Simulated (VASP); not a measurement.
## Au: single point with PBE

Au:

```xyz
1
Lattice="0.0000 2.0350 2.0350 2.0350 0.0000 2.0350 2.0350 2.0350 0.0000" Properties=species:S:1:pos:R:3 pbc="T T T"
Au    0.0000    0.0000    0.0000
```

```
Program                : VASP 6.6.1
Task                   : single point
Functional             : PBE
Potentials or basis    : VASP PAW PBE potentials, release 64 (Au)
Cutoff                 : 500 eV
k mesh                 : 18 × 18 × 18
Occupations            : gaussian, width 0.05 eV
Spin                   : no spin polarisation
Dipole correction      : no
Further INCAR settings : ALGO = Normal; EDIFF = 1e-06; NBANDS = 12
```

```
Pressure               : 10.6 GPa
Band gap on the k mesh : zero (an odd number of electrons rules out a gap without spin polarisation)
```

Levels at points of the mesh, in eV from the Fermi level:
```
           k point  band 2  band 3  band 4  band 5  band 6  band 7  band 8  band 9  band 10  band 11
(0.00, 0.00, 0.00)   -4.73   -4.73   -4.73   -3.19   -3.19   14.52   18.59   18.59    18.59    23.52
(0.50, 0.00, 0.00)   -4.77   -4.77   -1.97   -1.97   -0.99    3.15   13.97   17.23    17.23    25.11
(0.50, 0.50, 0.00)   -6.83   -2.01   -1.64   -1.64    1.01    5.88   10.06   10.06    17.35    19.98
```

Run time: 22 s on 1 thread of Intel Xeon 8481C (shared host), peak memory 0.17 GiB.

Caveat: the cell stands under pressure; spin-orbit coupling is left out, which moves the levels of the heavy elements.
